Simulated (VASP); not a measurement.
A run of VASP 6.6.1 is set up as follows.

Contents of POSCAR:

```
Sr2SO
1.0
    4.0432370000      0.0000000000      0.0000000000
    0.0000000000      4.0432370000      0.0000000000
    0.0000000000      0.0000000000      5.7180000000
Sr S O
2 1 1
Direct
    0.5000000000      0.5000000000      0.5000000000
    0.0000000000      0.0000000000      0.0000000000
    0.0000000000      0.0000000000      0.5000000000
    0.5000000000      0.5000000000      0.0000000000
```

Contents of INCAR.step1:

```
SYSTEM = Sr2SO
ALGO = Normal
EDIFF = 1E-5
ENCUT = 520
GGA = PE
ISIF = 2
ISMEAR = -1
LASPH = .True.
LREAL = .False.
LWAVE = .True.
NBANDS = 24
NELM = 80
PREC = Accurate
SIGMA = 0.05
```

The input INCAR.step2:

```
SYSTEM = Sr2SO
AEXX = 0.25
ALGO = Normal
EDIFF = 1E-7
ENCUT = 520
GGA = PE
ISIF = 2
ISMEAR = -1
ISTART = 1
LASPH = .True.
LCHARG = .True.
LELF = .True.
LHFCALC = .True.
LREAL = .False.
LVHAR = .True.
LWAVE = .False.
NBANDS = 24
NELM = 80
PREC = Accurate
PRECFOCK = Normal
SIGMA = 0.05
```

The input KPOINTS:

```
k-points
0
Gamma
  4 4 3
  0 0 0
```

Potentials or basis: VASP PAW PBE potentials, release 64 (Sr_sv, S, O).

Command:

```sh
$ cat potpaw_PBE.64/Sr_sv/POTCAR potpaw_PBE.64/S/POTCAR potpaw_PBE.64/O/POTCAR > POTCAR
$ cp INCAR.step1 INCAR
$ mpirun -np 1 vasp_std > vasp.out
$ cp INCAR.step2 INCAR
$ mpirun -np 1 vasp_std > vasp.out
```

(1) Estimate the band gap on the k mesh.

(2) What does it give for the pressure?

## Answers

(1) 4.14 eV.

(2) -1.1 GPa.

Caveat: the PAW data sets were made with another functional, which shifts forces and pressure a little.

The PBE0 single point behind this (4 atoms in its input) took 68 min (wall time) on one MPI rank of Intel Xeon 8259CL. The host was shared with other jobs, which can slow a run.
